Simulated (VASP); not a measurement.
# I: single point with BLYP

I:

```
I
1.0
     0.00000    2.35841    6.54976
     2.35850    0.00000    6.54976
     2.35850    2.35841    0.00000
I
1
Direct
  0.00000 0.00000 0.00000
```

```json
{
 "Program": "VASP 6.6.1",
 "Task": "single point",
 "Functional": "BLYP",
 "Potentials or basis": "VASP PAW PBE potentials, release 64 (I)",
 "Cutoff": "520 eV",
 "k mesh": "9 × 9 × 9",
 "Occupations": "fermi-dirac, width 0.05 eV",
 "Spin": "no spin polarisation"
}
```

| Item | Value |
| --- | --- |
| Pressure | 0.0 GPa |
| Band gap on the k mesh | zero (an odd number of electrons rules out a gap without spin polarisation) |

Levels at points of the mesh, in eV from the Fermi level:
```
           k point  band 1  band 2  band 3  band 4  band 5  band 6  band 7  band 8  band 9
(0.00, 0.00, 0.00)  -13.16   -2.55    0.64    0.64    4.14    7.48    7.73    9.65   12.41
```

Run time: 3.2 min on 1 thread of Oxide Virtual Turin-like Processor (shared host), peak memory 0.27 GiB.

Caveat: the PAW data sets were made with another functional, which shifts forces and pressure a little; spin-orbit coupling is left out, which moves the levels of the heavy elements; an odd number of electrons without spin polarisation forces a metal; a magnetic or distorted state may lie lower.
